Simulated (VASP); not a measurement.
# TaNbN2 (P6/mmm) in VASP: single point with PBE

Aim: the single point of TaNbN2 with PBE.

Program: VASP 6.6.1. These are calculated values, not measurements. Logs are shortened: lines on timing, memory, paths and dates and some standing lists are left out, and cuts for length are marked.

## 1. The cell of the first run

Symmetry: P6/mmm, No. 191, hexagonal system. The conventional cell has a = 3.653 Å, b = 3.653 Å, c = 5.715 Å, α = 90.00°, β = 90.00°, γ = 120.00°. Within 3.8 Å of Ta (site symmetry 6/mmm) lie 2 Nb at 2.86 Å and 12 N at 3.55 Å and 6 Ta at 3.65 Å. Nb (site symmetry 6/mmm) has 6 N at 2.11 Å and 2 Ta at 2.86 Å within 2.9 Å. N (site symmetry -6m2) has 3 N at 2.11 Å and 3 Nb at 2.11 Å within 2.8 Å.

The cell was generated, and may not be a known phase.

## 2. Single point, PBE, collinear spin

Input file INCAR:

```
  PREC = Accurate
  ENCUT = 520
  EDIFF = 1E-6
  ISMEAR = 0
  SIGMA = 0.1
  LREAL = F
  LASPH = T
  NELM = 150
  ALGO = Normal
  ISIF = 2
  LWAVE = F
  LCHARG = F
  ISPIN = 2
  MAGMOM = 0.72 0 0 0
  LORBIT = 11
  LMAXMIX = 4
  GGA = PE
  NBANDS = 29
```

Input file KPOINTS:

```
regular mesh
0
Gamma
  12 12 8
```

Input file POSCAR:

```
TaNbN2
1.0
    3.6525991941      0.0000000000      0.0000000000
   -1.8262995970      3.1632436919      0.0000000000
    0.0000000000      0.0000000000      5.7145270631
Ta Nb N
1 1 2
Direct
    0.0000000000      0.0000000000      0.5000000000
    0.0000000000      0.0000000000      0.0000000000
    0.3333333333      0.6666666667      0.0000000000
    0.6666666667      0.3333333333      0.0000000000
```

Potentials or basis: VASP PAW PBE potentials, release 64 (Ta_pv, Nb_sv, N).

On the command line:

```sh
cat potpaw_PBE.64/Ta_pv/POTCAR potpaw_PBE.64/Nb_sv/POTCAR potpaw_PBE.64/N/POTCAR > POTCAR
mpirun -np 1 vasp_std > vasp.out
```

OUTCAR:

```text
PREC = Accurate
   ENCUT = 520
   EDIFF = 1E-6
   ISMEAR = 0
   LREAL = F
   LASPH = T
   NELM = 150
   ISIF = 2
   ISPIN = 2
   LORBIT = 11
   GGA = PE

 ion  position               nearest neighbor table
   1  0.000  0.000  0.500-   2 2.86   2 2.86
   2  0.000  0.000  0.000-   3 2.11   4 2.11   3 2.11   4 2.11   4 2.11   3 2.11   1 2.86   1 2.86

   3  0.333  0.667  0.000-   2 2.11   2 2.11   2 2.11
   4  0.667  0.333  0.000-   2 2.11   2 2.11   2 2.11

  LATTYP: Found a hexagonal cell.
 ALAT       =     3.6525991941
 C/A-ratio  =     1.5645097530

  Lattice vectors:

 A1 = (   3.6525991941,   0.0000000000,   0.0000000000)
 A2 = (  -1.8262995970,   3.1632436919,   0.0000000000)
 A3 = (   0.0000000000,   0.0000000000,   5.7145270631)

Analysis of symmetry for initial positions (statically):
=====================================================================
 Subroutine PRICEL returns:
 Original cell was already a primitive cell.

 Routine SETGRP: Setting up the symmetry group for a
 hexagonal supercell.

 Subroutine GETGRP returns: Found 24 space group operations
 (whereof 24 operations were pure point group operations)
 out of a pool of 24 trial point group operations.

The static configuration has the point symmetry D_6h.

Analysis of symmetry for dynamics (positions and initial velocities):
=====================================================================
 Subroutine PRICEL returns:
 Original cell was already a primitive cell.

 Routine SETGRP: Setting up the symmetry group for a
 hexagonal supercell.

 Subroutine GETGRP returns: Found 24 space group operations
 (whereof 24 operations were pure point group operations)
 out of a pool of 24 trial point group operations.

The dynamic configuration has the point symmetry D_6h.

Analysis of structural, dynamic, and magnetic symmetry:
=====================================================================
 Subroutine PRICEL returns:
 Original cell was already a primitive cell.

 Routine SETGRP: Setting up the symmetry group for a
 hexagonal supercell.

 Subroutine GETGRP returns: Found 24 space group operations
 (whereof 24 operations were pure point group operations)
 out of a pool of 24 trial point group operations.

The overall configuration has the point symmetry D_6h.

 Subroutine INISYM returns: Found 24 space group operations
 (whereof 24 operations are pure point group operations),
 and found     1 'primitive' translations

----------------------------------------------------------------------------------------

                                     Primitive cell

  volume of cell :      66.0260

  direct lattice vectors                    reciprocal lattice vectors
     3.652599194  0.000000000  0.000000000     0.273777643  0.158065596  0.000000000
    -1.826299597  3.163243692  0.000000000     0.000000000  0.316131192  0.000000000
     0.000000000  0.000000000  5.714527063     0.000000000  0.000000000  0.174992609

  length of vectors
     3.652599194  3.652599194  5.714527063     0.316131192  0.316131192  0.174992609

  position of ions in fractional coordinates (direct lattice)
     0.000000000  0.000000000  0.500000000
     0.000000000  0.000000000  0.000000000
     0.333333333  0.666666667  0.000000000
     0.666666667  0.333333333  0.000000000

  ion indices of the primitive-cell ions
   primitive index   ion index
                 1           1
                 2           2
                 3           3
                 4           4

----------------------------------------------------------------------------------------

 KPOINTS: regular mesh

Automatic generation of k-mesh.
 Grid dimensions read from file:
 generate k-points for:   12   12    8

 Generating k-lattice:

  Cartesian coordinates                     Fractional coordinates (reciprocal lattice)
     0.022814804  0.013172133  0.000000000     0.083333333 -0.000000000  0.000000000
     0.000000000  0.026344266  0.000000000     0.000000000  0.083333333  0.000000000
     0.000000000  0.000000000  0.021874076     0.000000000  0.000000000  0.125000000

  Length of vectors
     0.026344266  0.026344266  0.021874076

  Shift w.r.t. Gamma in fractional coordinates (k-lattice)
     0.000000000  0.000000000  0.000000000

 Subroutine IBZKPT returns following result:
 ===========================================

 Found     95 irreducible k-points:

 Following reciprocal coordinates:
            Coordinates               Weight
  0.000000  0.000000  0.000000      1.000000
  0.083333  0.000000  0.000000      6.000000
  0.166667  0.000000  0.000000      6.000000
  0.250000  0.000000  0.000000      6.000000
  0.333333  0.000000  0.000000      6.000000
  0.416667  0.000000  0.000000      6.000000
[... 16 lines left out ...]
  0.250000  0.000000  0.125000     12.000000
  0.333333  0.000000  0.125000     12.000000
 [... further k-points ...]
   k-points           NKPTS =     95   k-points in BZ     NKDIM =     95   number of bands    NBANDS=     29
   number of dos      NEDOS =    301   number of ions     NIONS =      4
   total plane-waves  NPLWV =  37632
   dimension x,y,z NGX =    28 NGY =   28 NGZ =   48
   dimension x,y,z NGXF=    56 NGYF=   56 NGZF=   96
   ions per type =               1   1   2
   NGX,Y,Z   is equivalent  to a cutoff of  12.74, 12.74, 13.96 a.u.
   NGXF,Y,Z  is equivalent  to a cutoff of  25.49, 25.49, 27.93 a.u.
 SYSTEM =  unknown system
   PREC   = accura    normal or accurate (medium, high low for compatibility)
   ISTART =      0    job   : 0-new  1-cont  2-samecut
   ICHARG =      2    charge: 1-file 2-atom 10-const
   ISPIN  =      2    spin polarized calculation?
   LNONCOLLINEAR =      F non collinear calculations
   LSORBIT =      F    spin-orbit coupling
   LASPH  =      T    aspherical Exc in radial PAW
   ENCUT  =  520.0 eV  38.22 Ry    6.18 a.u.   6.79  6.79 10.63*2*pi/ulx,y,z
   NELM   =    150;   NELMIN=  2; NELMDL= -5     # of ELM steps
   EDIFF  = 0.1E-05   stopping-criterion for ELM
   LREAL  =      F    real-space projection
   EDIFFG = 0.1E-04   stopping-criterion for IOM
   NSW    =      0    number of steps for IOM
   IBRION =     -1    ionic relax: 0-MD 1-quasi-New 2-CG
   NFREE  =      0    steps in history (QN), initial steepest desc. (CG)
   ISIF   =      2    stress and relaxation
   ISYM   =      2    0-nonsym 1-usesym 2-fastsym
   POTIM  = 0.5000    time-step for ionic-motion
   TEBEG  =    0.0;   TEEND  =   0.0 temperature during run
   PSTRESS=    0.0 pullay stress
   NELECT =      34.0000    total number of electrons
   NUPDOWN=      -1.0000    fix difference up-down
   EMIN   =  10.00;   EMAX   =-10.00  energy-range for DOS
   EFERMI =   0.00;   METHOD = LEGACY
   ISMEAR =     0;   SIGMA  =   0.10  broadening in eV -4-tet -1-fermi 0-gaus
   EFERMI_NEDOS =   21; number of points for ismear=-14 and -15
   IALGO  =     38    algorithm
   IMIX   =      4    mixing-type and parameters
     AMIX     =   0.40;   BMIX     =  1.00
     AMIX_MAG =   1.60;   BMIX_MAG =  1.00
  volume/ion in A,a.u.               =      16.51       111.39
  Fermi-wavevector in a.u.,A,eV,Ry     =   1.312188  2.479676 23.427029  1.721838
  Thomas-Fermi vector in A             =   2.442598
   LORBIT       =     11    0 simple, 1 ext, 2 COOP (PROOUT), +10 PAW based schemes
   GGA     = PE    functional components
   LHFCALC =     F    Hartree Fock is set to
   AEXX    =    0.0000 exact exchange contribution
   IVDW    =     0    specifies the selected vdW correction
   LEPSILON=     F    determine dielectric tensor
   LRPA    =     F    only Hartree local field effects (RPA)
 spin polarized calculation
 Gauss-broadening in eV      SIGMA  =   0.10
  energy-cutoff  :      520.00
  volume of cell :       66.03
 maximum number of plane-waves:      1806
 NGX is ok and might be reduce to    28

 number of electron      33.9999996 magnetization       0.0103342

 number of electron      33.9999996 magnetization      -0.0042284

 Free energy of the ion-electron system (eV)
  ---------------------------------------------------
  ext. energy  EPLUGINS =         0.00000000
  ---------------------------------------------------
  free energy    TOTEN  =       -31.70126216 eV

  energy without entropy =      -31.66654718  energy(sigma->0) =      -31.68390467

 E-fermi :   5.2844     XC(G=0): -10.8940

 val. band max:        5.2841747608   @ k =   0.3333   0.0000   0.0000
 cond. band min:       5.2857245002   @ k =   0.4167   0.0833   0.5000
 fundamental gap:      0.0015497394
 Fermi energy:         5.2843563174

 spin component 1

 k-point     1 :       0.0000    0.0000    0.0000
  band No.  band energies     occupation
      1     -49.5830      1.00000
      2     -30.0403      1.00000
      3     -30.0011      1.00000
      4     -30.0011      1.00000
      5     -25.7463      1.00000
      6     -25.6342      1.00000
[... 757 lines left out ...]
     28      13.5119      0.00000
     29      14.6347      0.00000

 [... further k-points ...]

 spin component 2

 k-point     1 :       0.0000    0.0000    0.0000
  band No.  band energies     occupation
      1     -49.5832      1.00000
      2     -30.0414      1.00000
      3     -30.0022      1.00000
      4     -30.0022      1.00000
      5     -25.7465      1.00000
      6     -25.6344      1.00000
[... 757 lines left out ...]
     28      13.5112      0.00000
     29      14.6333      0.00000

 [... further k-points ...]
[... 5 lines left out ...]
  --------------------------------------------------------------------------------------
  -------------------------------------------------------------------------------------
  Total       -0.3745436     -0.3745436     -0.0400278     -0.0000000     -0.0000000     -0.0000000
  in kB       -9.0886202     -9.0886202     -0.9713100     -0.0000000     -0.0000000     -0.0000000
  external PRESSURE =      -6.3828501 kB  Pullay stress =       0.0000000 kB

 VOLUME and BASIS-vectors are now :
 -----------------------------------------------------------------------------
  energy-cutoff  :      520.00
  volume of cell :       66.03
      direct lattice vectors                 reciprocal lattice vectors
     3.652599194  0.000000000  0.000000000     0.273777643  0.158065596  0.000000000
    -1.826299597  3.163243692  0.000000000     0.000000000  0.316131192  0.000000000
     0.000000000  0.000000000  5.714527063     0.000000000  0.000000000  0.174992609

 POSITION                                       TOTAL-FORCE (eV/Angst)
 -----------------------------------------------------------------------------------
      0.00000      0.00000      2.85726         0.000000     -0.000000      0.000000
      0.00000      0.00000      0.00000         0.000000     -0.000000      0.000000
     -0.00000      2.10883      0.00000        -0.000000      0.000000     -0.000000
      1.82630      1.05441      0.00000         0.000000     -0.000000      0.000000
 -----------------------------------------------------------------------------------
    total drift:                                0.000000     -0.000000      0.000000

  FREE ENERGIE OF THE ION-ELECTRON SYSTEM (eV)
  ---------------------------------------------------
  free  energy   TOTEN  =       -31.7012621602 eV

  energy  without entropy=      -31.6665471788  energy(sigma->0) =      -31.68390467

 total charge

# of ion       s       p       d       tot
------------------------------------------
    1        0.366   6.005   2.113   8.484
    2        2.225   6.064   2.422  10.710
    3        1.337   2.269   0.000   3.606
    4        1.337   2.269   0.000   3.606
--------------------------------------------------
tot          5.264  16.607   4.534  26.406

 magnetization (x)

# of ion       s       p       d       tot
------------------------------------------
    1       -0.000  -0.000  -0.002  -0.002
    2        0.000  -0.000  -0.000  -0.000
    3       -0.000  -0.000   0.000  -0.000
    4       -0.000  -0.000   0.000  -0.000
--------------------------------------------------
tot         -0.000  -0.001  -0.002  -0.003
```

Wall time 10 min (1 thread of Intel Xeon 8481C, shared host); peak memory 0.43 GiB.

Results:

- Free energy: -31.7013 eV
- Pressure: -0.6 GPa
- Band gap on the k mesh: zero (filled and empty bands overlap)
- Net moment: 0.00 μB per cell
- Valence electrons inside the program's atomic spheres: Ta 8.48; Nb 10.71; N 3.61

Stress tensor (GPa, compression positive):
```
-0.91  0.00  0.00
 0.00 -0.91  0.00
 0.00  0.00 -0.10
```

Caveat: spin-orbit coupling is left out, which moves the levels of the heavy elements.
